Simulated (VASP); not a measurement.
# Ti3Al (P6_3/mmc) in VASP: single point with r2SCAN

Aim: the single point of Ti3Al with r2SCAN.

Everything below comes from runs of VASP 6.6.1. Logs are shortened: lines on timing, memory, paths and dates and some standing lists are left out, and cuts for length are marked.

### 1 The cell of the first run

The structure is hexagonal, space group P6_3/mmc (No. 194). Conventional cell: a = 5.687 Å, b = 5.687 Å, c = 4.607 Å, α = 90.00°, β = 90.00°, γ = 120.00°. Ti (site symmetry mm2) has 8 Ti at 2.79 to 2.89 Å and 4 Al at 2.81 to 2.84 Å within 3.7 Å. Al (site symmetry -6m2) has 12 Ti at 2.81 to 2.84 Å within 3.7 Å.

### 2 Single point, r2SCAN

File POSCAR:

```
Ti3Al
1.0
    5.6871295772      0.0000000000      0.0000000000
   -2.8435647886      4.9251986885      0.0000000000
    0.0000000000      0.0000000000      4.6071798847
Ti Al
6 2
Direct
    0.8303365645      0.6606731289      0.2500000000
    0.1696634355      0.8303365645      0.7500000000
    0.3393268711      0.1696634355      0.2500000000
    0.1696634355      0.3393268711      0.7500000000
    0.8303365645      0.1696634355      0.2500000000
    0.6606731289      0.8303365645      0.7500000000
    0.3333333333      0.6666666667      0.2500000000
    0.6666666667      0.3333333333      0.7500000000
```

File INCAR.step1:

```
  PREC = Accurate
  ENCUT = 520
  ISMEAR = 0
  SIGMA = 0.1
  LREAL = F
  LASPH = T
  NELM = 100
  NBANDS = 49
  GGA = PE
  ALGO = Normal
  EDIFF = 1E-4
  LWAVE = T
  LCHARG = F
```

File INCAR.step2:

```
  PREC = Accurate
  ENCUT = 520
  EDIFF = 1E-7
  ISMEAR = 0
  SIGMA = 0.1
  LREAL = F
  LASPH = T
  NELM = 100
  ALGO = Normal
  ISIF = 2
  LWAVE = F
  LCHARG = F
  METAGGA = R2SCAN
  LMIXTAU = T
  NBANDS = 49
  ISTART = 1
```

File KPOINTS:

```
Automatic mesh
0
Gamma
  9 9 8
```

Potentials or basis: VASP PAW PBE potentials, release 64 (Ti_sv, Al).

Started as:

```console
$ cat potpaw_PBE.64/Ti_sv/POTCAR potpaw_PBE.64/Al/POTCAR > POTCAR
$ cp INCAR.step1 INCAR
$ mpirun -np 1 vasp_std > vasp.out
$ cp INCAR.step2 INCAR
$ mpirun -np 1 vasp_std > vasp.out
```

OUTCAR:

```text
PREC = Accurate
   ENCUT = 520
   EDIFF = 1E-7
   ISMEAR = 0
   LREAL = F
   LASPH = T
   NELM = 100
   ISIF = 2
   METAGGA = R2SCAN
   ISTART = 1

 ion  position               nearest neighbor table
   1  0.830  0.661  0.250-   3 2.79   5 2.79   8 2.81   8 2.81   7 2.84   7 2.84   2 2.85   2 2.85
                             6 2.85   6 2.85   5 2.89   3 2.89
   2  0.170  0.830  0.750-   6 2.79   4 2.79   7 2.81   7 2.81   8 2.84   8 2.84   1 2.85   1 2.85
                             3 2.85   3 2.85   6 2.89   4 2.89
   3  0.339  0.170  0.250-   5 2.79   1 2.79   8 2.81   8 2.81   7 2.84   7 2.84   2 2.85   2 2.85
                             4 2.85   4 2.85   5 2.89   1 2.89
   4  0.170  0.339  0.750-   2 2.79   6 2.79   7 2.81   7 2.81   8 2.84   8 2.84   5 2.85   5 2.85
                             3 2.85   3 2.85   2 2.89   6 2.89
   5  0.830  0.170  0.250-   3 2.79   1 2.79   8 2.81   8 2.81   7 2.84   7 2.84   4 2.85   4 2.85
                             6 2.85   6 2.85   3 2.89   1 2.89
   6  0.661  0.830  0.750-   2 2.79   4 2.79   7 2.81   7 2.81   8 2.84   8 2.84   5 2.85   5 2.85
                             1 2.85   1 2.85   2 2.89   4 2.89
   7  0.333  0.667  0.250-   2 2.81   2 2.81   6 2.81   6 2.81   4 2.81   4 2.81   1 2.84   3 2.84
                             5 2.84   5 2.84   1 2.84   3 2.84
   8  0.667  0.333  0.750-   5 2.81   5 2.81   3 2.81   3 2.81   1 2.81   1 2.81   4 2.84   6 2.84
                             2 2.84   2 2.84   4 2.84   6 2.84

  LATTYP: Found a hexagonal cell.
 ALAT       =     5.6871295772
 C/A-ratio  =     0.8101063677

  Lattice vectors:

 A1 = (   5.6871295772,   0.0000000000,   0.0000000000)
 A2 = (  -2.8435647886,   4.9251986885,   0.0000000000)
 A3 = (   0.0000000000,   0.0000000000,   4.6071798847)

Analysis of symmetry for initial positions (statically):
=====================================================================
 Subroutine PRICEL returns:
 Original cell was already a primitive cell.

 Routine SETGRP: Setting up the symmetry group for a
 hexagonal supercell.

 Subroutine GETGRP returns: Found 24 space group operations
 (whereof 12 operations were pure point group operations)
 out of a pool of 24 trial point group operations.

The static configuration has the point symmetry D_3d.
 The point group associated with its full space group is D_6h.

Analysis of symmetry for dynamics (positions and initial velocities):
=====================================================================
 Subroutine PRICEL returns:
 Original cell was already a primitive cell.

 Routine SETGRP: Setting up the symmetry group for a
 hexagonal supercell.

 Subroutine GETGRP returns: Found 24 space group operations
 (whereof 12 operations were pure point group operations)
 out of a pool of 24 trial point group operations.

The dynamic configuration has the point symmetry D_3d.
 The point group associated with its full space group is D_6h.

 Subroutine INISYM returns: Found 24 space group operations
 (whereof 12 operations are pure point group operations),
 and found     1 'primitive' translations

----------------------------------------------------------------------------------------

                                     Primitive cell

  volume of cell :     129.0482

  direct lattice vectors                    reciprocal lattice vectors
     5.687129577  0.000000000  0.000000000     0.175835628  0.101518747  0.000000000
    -2.843564789  4.925198689  0.000000000     0.000000000  0.203037494  0.000000000
     0.000000000  0.000000000  4.607179885     0.000000000  0.000000000  0.217052519

  length of vectors
     5.687129577  5.687129577  4.607179885     0.203037494  0.203037494  0.217052519

  position of ions in fractional coordinates (direct lattice)
     0.830336565  0.660673129  0.250000000
     0.169663435  0.830336565  0.750000000
     0.339326871  0.169663435  0.250000000
     0.169663435  0.339326871  0.750000000
     0.830336565  0.169663435  0.250000000
     0.660673129  0.830336565  0.750000000
     0.333333333  0.666666667  0.250000000
     0.666666667  0.333333333  0.750000000

  ion indices of the primitive-cell ions
   primitive index   ion index
                 1           1
                 2           2
                 3           3
                 4           4
                 5           5
                 6           6
                 7           7
                 8           8

----------------------------------------------------------------------------------------

 KPOINTS: Automatic mesh

Automatic generation of k-mesh.
 Grid dimensions read from file:
 generate k-points for:    9    9    8

 Generating k-lattice:

  Cartesian coordinates                     Fractional coordinates (reciprocal lattice)
     0.019537292  0.011279861  0.000000000     0.111111111  0.000000000  0.000000000
     0.000000000  0.022559722  0.000000000     0.000000000  0.111111111  0.000000000
     0.000000000  0.000000000  0.027131565     0.000000000  0.000000000  0.125000000

  Length of vectors
     0.022559722  0.022559722  0.027131565

  Shift w.r.t. Gamma in fractional coordinates (k-lattice)
     0.000000000  0.000000000  0.000000000

 Subroutine IBZKPT returns following result:
 ===========================================

 Found     60 irreducible k-points:

 Following reciprocal coordinates:
            Coordinates               Weight
  0.000000  0.000000  0.000000      1.000000
  0.111111  0.000000  0.000000      6.000000
  0.222222  0.000000  0.000000      6.000000
  0.333333  0.000000  0.000000      6.000000
  0.444444  0.000000  0.000000      6.000000
  0.111111  0.111111  0.000000      6.000000
[... 16 lines left out ...]
  0.333333  0.222222  0.125000     24.000000
  0.333333  0.333333  0.125000      4.000000
 [... further k-points ...]
   k-points           NKPTS =     60   k-points in BZ     NKDIM =     60   number of bands    NBANDS=     49
   number of dos      NEDOS =    301   number of ions     NIONS =      8
   total plane-waves  NPLWV =  63504
   dimension x,y,z NGX =    42 NGY =   42 NGZ =   36
   dimension x,y,z NGXF=    84 NGYF=   84 NGZF=   72
   ions per type =               6   2
   NGX,Y,Z   is equivalent  to a cutoff of  12.28, 12.28, 12.99 a.u.
   NGXF,Y,Z  is equivalent  to a cutoff of  24.55, 24.55, 25.98 a.u.
 SYSTEM =  unknown system
   PREC   = accura    normal or accurate (medium, high low for compatibility)
   ISTART =      1    job   : 0-new  1-cont  2-samecut
   ICHARG =      0    charge: 1-file 2-atom 10-const
   ISPIN  =      1    spin polarized calculation?
   LNONCOLLINEAR =      F non collinear calculations
   LSORBIT =      F    spin-orbit coupling
   LASPH  =      T    aspherical Exc in radial PAW
   ENCUT  =  520.0 eV  38.22 Ry    6.18 a.u.  10.57 10.57  8.57*2*pi/ulx,y,z
   NELM   =    100;   NELMIN=  2; NELMDL=  0     # of ELM steps
   EDIFF  = 0.1E-06   stopping-criterion for ELM
   LREAL  =      F    real-space projection
   EDIFFG = 0.1E-05   stopping-criterion for IOM
   NSW    =      0    number of steps for IOM
   IBRION =     -1    ionic relax: 0-MD 1-quasi-New 2-CG
   NFREE  =      0    steps in history (QN), initial steepest desc. (CG)
   ISIF   =      2    stress and relaxation
   ISYM   =      2    0-nonsym 1-usesym 2-fastsym
   POTIM  = 0.5000    time-step for ionic-motion
   TEBEG  =    0.0;   TEEND  =   0.0 temperature during run
   PSTRESS=    0.0 pullay stress
   NELECT =      78.0000    total number of electrons
   NUPDOWN=      -1.0000    fix difference up-down
   EMIN   =  10.00;   EMAX   =-10.00  energy-range for DOS
   EFERMI =   0.00;   METHOD = LEGACY
   ISMEAR =     0;   SIGMA  =   0.10  broadening in eV -4-tet -1-fermi 0-gaus
   EFERMI_NEDOS =   21; number of points for ismear=-14 and -15
   IALGO  =     38    algorithm
   IMIX   =      4    mixing-type and parameters
     AMIX     =   0.40;   BMIX     =  1.00
     AMIX_MAG =   1.60;   BMIX_MAG =  1.00
  volume/ion in A,a.u.               =      16.13       108.86
  Fermi-wavevector in a.u.,A,eV,Ry     =   1.384169  2.615700 26.067714  1.915923
  Thomas-Fermi vector in A             =   2.508698
   LORBIT       =      0    0 simple, 1 ext, 2 COOP (PROOUT), +10 PAW based schemes
   METAGGA = R2SCAN    functional components
   LHFCALC =     F    Hartree Fock is set to
   AEXX    =    0.0000 exact exchange contribution
   IVDW    =     0    specifies the selected vdW correction
   LEPSILON=     F    determine dielectric tensor
   LRPA    =     F    only Hartree local field effects (RPA)
 non-spin polarized calculation
 Gauss-broadening in eV      SIGMA  =   0.10
  energy-cutoff  :      520.00
  volume of cell :      129.05
 maximum number of plane-waves:      3501
   NGX = 21   NGY = 21   NGZ = 17

 number of electron      78.0000026 magnetization

 Free energy of the ion-electron system (eV)
  ---------------------------------------------------
  ext. energy  EPLUGINS =         0.00000000
  ---------------------------------------------------
  free energy    TOTEN  =       -93.60596667 eV

  energy without entropy =      -93.58405781  energy(sigma->0) =      -93.59501224

 E-fermi :   8.5840     XC(G=0): -12.3244

 val. band max:        8.5835635902   @ k =   0.1111   0.1111   0.0000
 cond. band min:       8.6318992707   @ k =   0.3333   0.0000   0.5000
 fundamental gap:      0.0483356805
 Fermi energy:         8.5840072938

 k-point     1 :       0.0000    0.0000    0.0000
  band No.  band energies     occupation
      1     -50.2989      2.00000
      2     -50.1880      2.00000
      3     -50.1852      2.00000
      4     -50.1852      2.00000
      5     -50.1322      2.00000
      6     -50.1322      2.00000
[... 41 lines left out ...]
     48      10.9447      0.00000
     49      11.0902      0.00000

 k-point     2 :       0.1111    0.0000    0.0000
  band No.  band energies     occupation
      1     -50.2959      2.00000
      2     -50.1898      2.00000
      3     -50.1859      2.00000
      4     -50.1853      2.00000
      5     -50.1327      2.00000
      6     -50.1321      2.00000
[... 1136 lines left out ...]
 k-point    24 :       0.3333    0.3333    0.1250
  band No.  band energies     occupation
      1     -50.2431      2.00000
      2     -50.2206      2.00000
      3     -50.2206      2.00000
      4     -50.1483      2.00000
      5     -50.1483      2.00000
      6     -50.1419      2.00000
[... 41 lines left out ...]
     48      10.6858      0.00000
     49      10.9293      0.00000

 [... further k-points ...]

------------------------ aborting loop because EDIFF is reached ----------------------------------------

  FORCE on cell =-STRESS in cart. coord.  units (eV):
  Direction    XX          YY          ZZ          XY          YZ          ZX
  --------------------------------------------------------------------------------------
  -------------------------------------------------------------------------------------
  Total        3.1145521      3.1145521      2.4476996      0.0000000     -0.0000000      0.0000000
  in kB       38.6682157     38.6682157     30.3890170      0.0000000     -0.0000000      0.0000000
  external PRESSURE =      35.9084828 kB  Pullay stress =       0.0000000 kB

 VOLUME and BASIS-vectors are now :
 -----------------------------------------------------------------------------
  energy-cutoff  :      520.00
  volume of cell :      129.05
      direct lattice vectors                 reciprocal lattice vectors
     5.687129577  0.000000000  0.000000000     0.175835628  0.101518747  0.000000000
    -2.843564789  4.925198689  0.000000000     0.000000000  0.203037494  0.000000000
     0.000000000  0.000000000  4.607179885     0.000000000  0.000000000  0.217052519

 POSITION                                       TOTAL-FORCE (eV/Angst)
 -----------------------------------------------------------------------------------
      2.84356      3.25395      1.15179         0.000000     -0.073027     -0.000000
     -1.39622      4.08957      3.45538         0.063243     -0.036514      0.000000
      1.44735      0.83563      1.15179         0.063243      0.036514      0.000000
     -0.00000      1.67125      3.45538         0.000000      0.073027      0.000000
      4.23978      0.83563      1.15179        -0.063243      0.036514      0.000000
      1.39622      4.08957      3.45538        -0.063243     -0.036514      0.000000
     -0.00000      3.28347      1.15179        -0.000000     -0.000000      0.000000
      2.84356      1.64173      3.45538         0.000000      0.000000      0.000000
 -----------------------------------------------------------------------------------
    total drift:                               -0.000000      0.000000     -0.000000

  FREE ENERGIE OF THE ION-ELECTRON SYSTEM (eV)
  ---------------------------------------------------
  free  energy   TOTEN  =       -93.6059666705 eV

  energy  without entropy=      -93.5840578124  energy(sigma->0) =      -93.59501224
```

Run time: 16 min. Hardware: 1 thread of Intel Xeon 6975P-C (Granite Rapids), shared host; peak memory 0.44 GiB.

What came out:

```
Free energy            : -93.6060 eV
Pressure               : 3.6 GPa
Largest force          : 0.073 eV/Å
Band gap on the k mesh : zero (bands 39 and 40 overlap by 0.27 eV)
```

Forces in eV/Å, atoms in the order of the input:
```
Ti   0.000 -0.073  0.000
Ti   0.063 -0.037  0.000
Ti   0.063  0.037  0.000
Ti   0.000  0.073  0.000
Ti  -0.063  0.037  0.000
Ti  -0.063 -0.037  0.000
Al   0.000  0.000  0.000
Al   0.000  0.000  0.000
```

Stress tensor (GPa, compression positive):
```
3.87 0.00 0.00
0.00 3.87 0.00
0.00 0.00 3.04
```

Caveat: the cell stands under pressure; the PAW data sets were made with another functional, which shifts forces and pressure a little.

The gap in the log of VASP goes by the Fermi energy; the results here count the filled bands.